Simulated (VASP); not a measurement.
# PbF2 in VASP: single point with PBE

Aim: the single point of PbF2 with PBE.

All numbers are computed with VASP 6.6.1; they aren't measurements. Logs are shortened: lines on timing, memory, paths and dates and some standing lists are left out, and cuts for length are marked.

### 1 The cell of the first run

The cell holds a slab with vacuum, 9 atoms: a = 4.243 Å, b = 4.243 Å, c = 24.527 Å, α = 90.00°, β = 90.00°, γ = 120.00°.

### 2 Single point, PBE

File INCAR:

```
PREC = Accurate ; ENCUT = 910
EDIFF = 1E-6 ; ISMEAR = 0
SIGMA = 0.05 ; LREAL = F
LASPH = T ; NELM = 120
ALGO = Normal ; ISIF = 2
LWAVE = F ; LCHARG = F
LDIPOL = T ; IDIPOL = 3
DIPOL = 0.5 0.5 0.506 ; GGA = PE
NBANDS = 52 ; GGA_COMPAT = F
NELMDL = -8
```

File KPOINTS:

```
regular mesh
0
Gamma
  9 9 1
```

File POSCAR:

```
PbF2
1.0
    4.2427419478      0.0000000000      0.0000000000
   -2.1213709739      3.6743223085      0.0000000000
    0.0000000000      0.0000000000     24.5265068088
F Pb
6 3
Direct
    0.6666666667      0.3333333333      0.2796016405
    0.0000000000      0.0000000000      0.3679505189
    0.3333333333      0.6666666667      0.4472359809
    0.6666666667      0.3333333333      0.5309559862
    0.0000000000      0.0000000000      0.6180758042
    0.3333333333      0.6666666667      0.7091836191
    0.6666666667      0.3333333333      0.3629101838
    0.3333333333      0.6666666667      0.5331611643
    0.0000000000      0.0000000000      0.7038910267
```

Potentials or basis: VASP PAW PBE potentials, release 64 (F_h, Pb_d).

On the command line:

```sh
$ cat potpaw_PBE.64/F_h/POTCAR potpaw_PBE.64/Pb_d/POTCAR > POTCAR
$ mpirun -np 1 vasp_std > vasp.out
```

OUTCAR:

```text
PREC = Accurate
   ENCUT = 910
   EDIFF = 1E-6
   ISMEAR = 0
   LREAL = F
   LASPH = T
   NELM = 120
   ISIF = 2
   GGA = PE
   NELMDL = -8

 ion  position               nearest neighbor table
   1  0.667  0.333  0.280-   7 2.04
   2  0.000  0.000  0.368-   7 2.45   7 2.45   7 2.45
   3  0.333  0.667  0.447-   8 2.11
   4  0.667  0.333  0.531-   8 2.45   8 2.45   8 2.45
   5  0.000  0.000  0.618-   9 2.10
   6  0.333  0.667  0.709-   9 2.45   9 2.45   9 2.45
   7  0.667  0.333  0.363-   1 2.04   2 2.45   2 2.45   2 2.45
   8  0.333  0.667  0.533-   3 2.11   4 2.45   4 2.45   4 2.45
   9  0.000  0.000  0.704-   5 2.10   6 2.45   6 2.45   6 2.45

  LATTYP: Found a hexagonal cell.
 ALAT       =     4.2427419478
 C/A-ratio  =     5.7808151216

  Lattice vectors:

 A1 = (   4.2427419478,   0.0000000000,   0.0000000000)
 A2 = (  -2.1213709739,   3.6743223085,   0.0000000000)
 A3 = (   0.0000000000,   0.0000000000,  24.5265068088)

Analysis of symmetry for initial positions (statically):
=====================================================================
 Subroutine PRICEL returns:
 Original cell was already a primitive cell.

 Routine SETGRP: Setting up the symmetry group for a
 hexagonal supercell.

 Subroutine GETGRP returns: Found  6 space group operations
 (whereof  6 operations were pure point group operations)
 out of a pool of 24 trial point group operations.

The static configuration has the point symmetry C_3v.

Analysis of symmetry for dynamics (positions and initial velocities):
=====================================================================
 Subroutine PRICEL returns:
 Original cell was already a primitive cell.

 Routine SETGRP: Setting up the symmetry group for a
 hexagonal supercell.

 Subroutine GETGRP returns: Found  6 space group operations
 (whereof  6 operations were pure point group operations)
 out of a pool of 24 trial point group operations.

The dynamic configuration has the point symmetry C_3v.

 Subroutine INISYM returns: Found  6 space group operations
 (whereof  6 operations are pure point group operations),
 and found     1 'primitive' translations

----------------------------------------------------------------------------------------

                                     Primitive cell

  volume of cell :     382.3487

  direct lattice vectors                    reciprocal lattice vectors
     4.242741948  0.000000000  0.000000000     0.235696635  0.136079516  0.000000000
    -2.121370974  3.674322308  0.000000000     0.000000000  0.272159031  0.000000000
     0.000000000  0.000000000 24.526506809     0.000000000  0.000000000  0.040772215

  length of vectors
     4.242741948  4.242741948 24.526506809     0.272159031  0.272159031  0.040772215

  position of ions in fractional coordinates (direct lattice)
     0.666666667  0.333333333  0.279601640
     0.000000000  0.000000000  0.367950519
     0.333333333  0.666666667  0.447235981
     0.666666667  0.333333333  0.530955986
     0.000000000  0.000000000  0.618075804
     0.333333333  0.666666667  0.709183619
     0.666666667  0.333333333  0.362910184
     0.333333333  0.666666667  0.533161164
     0.000000000  0.000000000  0.703891027

  ion indices of the primitive-cell ions
   primitive index   ion index
                 1           1
                 2           2
                 3           3
                 4           4
                 5           5
                 6           6
                 7           7
                 8           8
                 9           9

----------------------------------------------------------------------------------------

 KPOINTS: regular mesh

Automatic generation of k-mesh.
 Grid dimensions read from file:
 generate k-points for:    9    9    1

 Generating k-lattice:

  Cartesian coordinates                     Fractional coordinates (reciprocal lattice)
     0.026188515  0.015119946  0.000000000     0.111111111 -0.000000000  0.000000000
     0.000000000  0.030239892  0.000000000     0.000000000  0.111111111  0.000000000
     0.000000000  0.000000000  0.040772215     0.000000000  0.000000000  1.000000000

  Length of vectors
     0.030239892  0.030239892  0.040772215

  Shift w.r.t. Gamma in fractional coordinates (k-lattice)
     0.000000000  0.000000000  0.000000000

 Subroutine IBZKPT returns following result:
 ===========================================

 Found     12 irreducible k-points:

 Following reciprocal coordinates:
            Coordinates               Weight
  0.000000  0.000000  0.000000      1.000000
  0.111111  0.000000  0.000000      6.000000
  0.222222  0.000000  0.000000      6.000000
  0.333333  0.000000  0.000000      6.000000
  0.444444  0.000000  0.000000      6.000000
  0.111111  0.111111  0.000000      6.000000
  0.222222  0.111111  0.000000     12.000000
  0.333333  0.111111  0.000000     12.000000
  0.444444  0.111111  0.000000      6.000000
  0.222222  0.222222  0.000000      6.000000
  0.333333  0.222222  0.000000     12.000000
  0.333333  0.333333  0.000000      2.000000
   k-points           NKPTS =     12   k-points in BZ     NKDIM =     12   number of bands    NBANDS=     52
   number of dos      NEDOS =    301   number of ions     NIONS =      9
   total plane-waves  NPLWV = 441000
   dimension x,y,z NGX =    42 NGY =   42 NGZ =  250
   dimension x,y,z NGXF=    84 NGYF=   84 NGZF=  500
   ions per type =               6   3
   NGX,Y,Z   is equivalent  to a cutoff of  16.46, 16.46, 16.95 a.u.
   NGXF,Y,Z  is equivalent  to a cutoff of  32.91, 32.91, 33.89 a.u.
 SYSTEM =  unknown system
   PREC   = accura    normal or accurate (medium, high low for compatibility)
   ISTART =      0    job   : 0-new  1-cont  2-samecut
   ICHARG =      2    charge: 1-file 2-atom 10-const
   ISPIN  =      1    spin polarized calculation?
   LNONCOLLINEAR =      F non collinear calculations
   LSORBIT =      F    spin-orbit coupling
   LASPH  =      T    aspherical Exc in radial PAW
   ENCUT  =  910.0 eV  66.88 Ry    8.18 a.u.  10.44 10.44 60.33*2*pi/ulx,y,z
   NELM   =    120;   NELMIN=  2; NELMDL= -8     # of ELM steps
   EDIFF  = 0.1E-05   stopping-criterion for ELM
   LREAL  =      F    real-space projection
   EDIFFG = 0.1E-04   stopping-criterion for IOM
   NSW    =      0    number of steps for IOM
   IBRION =     -1    ionic relax: 0-MD 1-quasi-New 2-CG
   NFREE  =      0    steps in history (QN), initial steepest desc. (CG)
   ISIF   =      2    stress and relaxation
   ISYM   =      2    0-nonsym 1-usesym 2-fastsym
   POTIM  = 0.5000    time-step for ionic-motion
   TEBEG  =    0.0;   TEEND  =   0.0 temperature during run
   PSTRESS=    0.0 pullay stress
   NELECT =      84.0000    total number of electrons
   NUPDOWN=      -1.0000    fix difference up-down
   EMIN   =  10.00;   EMAX   =-10.00  energy-range for DOS
   EFERMI =   0.00;   METHOD = LEGACY
   ISMEAR =     0;   SIGMA  =   0.05  broadening in eV -4-tet -1-fermi 0-gaus
   EFERMI_NEDOS =   21; number of points for ismear=-14 and -15
   IALGO  =     38    algorithm
   IMIX   =      4    mixing-type and parameters
     AMIX     =   0.40;   BMIX     =  1.00
     AMIX_MAG =   1.60;   BMIX_MAG =  1.00
  volume/ion in A,a.u.               =      42.48       286.69
  Fermi-wavevector in a.u.,A,eV,Ry     =   0.987828  1.866725 13.276626  0.975804
  Thomas-Fermi vector in A             =   2.119311
   LORBIT       =      0    0 simple, 1 ext, 2 COOP (PROOUT), +10 PAW based schemes
   GGA     = PE    functional components
   LHFCALC =     F    Hartree Fock is set to
   AEXX    =    0.0000 exact exchange contribution
   IVDW    =     0    specifies the selected vdW correction
   LEPSILON=     F    determine dielectric tensor
   LRPA    =     F    only Hartree local field effects (RPA)
 non-spin polarized calculation
 Gauss-broadening in eV      SIGMA  =   0.05
  energy-cutoff  :      910.00
  volume of cell :      382.35
 maximum number of plane-waves:     23893
 NGX is ok and might be reduce to    42
   NGX = 21   NGY = 21   NGZ =121

 number of electron      83.9999986 magnetization

 dipolmoment           0.000000      0.000000     -0.703754 electrons x Angstroem

 Free energy of the ion-electron system (eV)
  ---------------------------------------------------
  ext. energy  EPLUGINS =         0.00000000
  ---------------------------------------------------
  free energy    TOTEN  =       -39.83033248 eV

  energy without entropy =      -39.82296963  energy(sigma->0) =      -39.82665105

 E-fermi :  -1.9291     XC(G=0):  -4.6388

 val. band max:       -1.9296319386   @ k =   0.4444   0.1111   0.0000
 cond. band min:      -1.9255313736   @ k =   0.3333   0.2222   0.0000
 fundamental gap:      0.0041005650
 Fermi energy:        -1.9291159712

 k-point     1 :       0.0000    0.0000    0.0000
  band No.  band energies     occupation
      1     -26.9242      2.00000
      2     -25.9052      2.00000
      3     -25.0452      2.00000
      4     -23.8954      2.00000
      5     -23.2432      2.00000
      6     -21.7973      2.00000
[... 44 lines left out ...]
     51       3.8212      0.00000
     52       4.2907      0.00000

 k-point     2 :       0.1111    0.0000    0.0000
  band No.  band energies     occupation
      1     -26.9198      2.00000
      2     -25.9040      2.00000
      3     -25.0411      2.00000
      4     -23.8938      2.00000
      5     -23.2399      2.00000
      6     -21.7965      2.00000
[... 44 lines left out ...]
     51       3.9185      0.00000
     52       4.3910      0.00000
[... 493 lines left out ...]
     51       3.3638      0.00000
     52       4.0700      0.00000

 k-point    12 :       0.3333    0.3333    0.0000
  band No.  band energies     occupation
      1     -26.8827      2.00000
      2     -25.8934      2.00000
      3     -25.0054      2.00000
      4     -23.8806      2.00000
      5     -23.2112      2.00000
      6     -21.7898      2.00000
[... 44 lines left out ...]
     51       3.3677      0.00000
     52       3.7030      0.00000

------------------------ aborting loop because EDIFF is reached ----------------------------------------

 vacuum level on the upper side and lower side of the slab       (xc-potential included)        -4.028         4.010

  FORCE on cell =-STRESS in cart. coord.  units (eV):
  Direction    XX          YY          ZZ          XY          YZ          ZX
  --------------------------------------------------------------------------------------
  -------------------------------------------------------------------------------------
  Total        1.3036640      1.3036640     -0.0863965      0.0000000      0.0000000      0.0000000
  in kB        5.4628176      5.4628176     -0.3620323      0.0000000      0.0000000      0.0000000
  external PRESSURE =       3.5212010 kB  Pullay stress =       0.0000000 kB

 VOLUME and BASIS-vectors are now :
 -----------------------------------------------------------------------------
  energy-cutoff  :      910.00
  volume of cell :      382.35
      direct lattice vectors                 reciprocal lattice vectors
     4.242741948  0.000000000  0.000000000     0.235696635  0.136079516  0.000000000
    -2.121370974  3.674322308  0.000000000     0.000000000  0.272159031  0.000000000
     0.000000000  0.000000000 24.526506809     0.000000000  0.000000000  0.040772215

 POSITION                                       TOTAL-FORCE (eV/Angst)
 -----------------------------------------------------------------------------------
      2.12137      1.22477      6.85765         0.000000     -0.000000     -0.069613
      0.00000      0.00000      9.02454        -0.000000      0.000000     -0.001246
     -0.00000      2.44955     10.96914        -0.000000      0.000000     -0.040151
      2.12137      1.22477     13.02250         0.000000     -0.000000      0.000475
      0.00000      0.00000     15.15924        -0.000000      0.000000     -0.051718
     -0.00000      2.44955     17.39380         0.000000      0.000000      0.001685
      2.12137      1.22477      8.90092        -0.000000      0.000000      0.069860
     -0.00000      2.44955     13.07658        -0.000000      0.000000      0.043565
      0.00000      0.00000     17.26399        -0.000000      0.000000      0.047142
 -----------------------------------------------------------------------------------
    total drift:                                0.000001      0.000001      0.001116

  FREE ENERGIE OF THE ION-ELECTRON SYSTEM (eV)
  ---------------------------------------------------
  free  energy   TOTEN  =       -39.8303324786 eV

  energy  without entropy=      -39.8229696306  energy(sigma->0) =      -39.82665105

 vacuum level on the upper side and lower side of the slab         0.032         8.202
```

Wall time 34 min (1 thread of AMD EPYC 7R43 (Zen 3), shared host); peak memory 1 GiB.

What came out:

| Property | Result |
| --- | --- |
| Free energy | -39.8303 eV |
| Largest force | 0.070 eV/Å |
| Band gap on the k mesh | zero (bands 42 and 43 overlap by 0.15 eV) |

Forces on the atoms (eV/Å):
```
F    0.000  0.000 -0.070
F    0.000  0.000 -0.001
F    0.000  0.000 -0.040
F    0.000  0.000  0.000
F    0.000  0.000 -0.052
F    0.000  0.000  0.002
Pb   0.000  0.000  0.070
Pb   0.000  0.000  0.044
Pb   0.000  0.000  0.047
```

Levels at points of the mesh, in eV from the Fermi level:
```tsv
k point	band 39	band 40	band 41	band 42	band 43	band 44	band 45	band 46
(0.00, 0.00, 0.00)	-2.33	-0.69	-0.54	-0.54	0.74	2.41	2.81	2.81
```

Caveat: the cutoff is under 1.25 times the usual one of these potentials, so pressure, stress and relaxed cells hold a basis-set (Pulay) error; spin-orbit coupling is left out, which moves the levels of the heavy elements.
